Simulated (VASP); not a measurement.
Write the native input for VASP 6.6.1 that does the following.

```
Task                   : single point
Functional             : PBE
Potentials or basis    : VASP PAW PBE potentials, release 64 (Be)
Cutoff                 : 600 eV
k mesh                 : 9 × 9 × 14
Occupations            : fermi-dirac, width 0.05 eV
Spin                   : no spin polarisation
Dipole correction      : no
Further INCAR settings : ALGO = Normal; EDIFF = 1e-06; NBANDS = 12
```

The structure of Be lies in POSCAR:

```
Be
1.0
    3.7468140000      0.0000000000      0.0000000000
    0.0000000000      3.7468140000      0.0000000000
    0.0000000000      0.0000000000      2.3497184000
Be
4
Direct
    0.2974080000      0.2974080000      0.0000000000
    0.7025920000      0.7025920000      0.0000000000
    0.2025920000      0.7974080000      0.5000000000
    0.7974080000      0.2025920000      0.5000000000
```

This cell differs from its parent crystal: zz strain of +3 %.

These files were run (other wordings do the same):

INCAR

```
SYSTEM = Be
  PREC = Accurate
  ENCUT = 600
  EDIFF = 1E-6
  ISMEAR = -1
  SIGMA = 0.05
  LREAL = .False.
  LASPH = .True.
  NELM = 120
  ALGO = Normal
  ISIF = 2
  LWAVE = .False.
  LCHARG = .False.
  GGA = PE
  NBANDS = 12
  GGA_COMPAT = .False.
```

KPOINTS

```
regular mesh
0
Gamma
  9 9 14
  0 0 0
```

Potentials or basis: VASP PAW PBE potentials, release 64 (Be).

Run with:

```console
$ cat potpaw_PBE.64/Be/POTCAR > POTCAR
$ mpirun -np 1 vasp_std > vasp.out
```

It gave:

The pressure is -3.4 GPa and the largest force is 0.093 eV/Å. The band gap on the k mesh is zero (bands 4 and 5 overlap by 1.94 eV).

Caveat: the cell differs from its parent crystal (zz strain of +3 %); the stress differs along the axes, from -8 to -1 GPa.

Wall time 39 s on 1 thread of AMD EPYC 7R43 64-Core Processor (Zen 3), with other jobs on the host, peak memory 0.14 GiB.
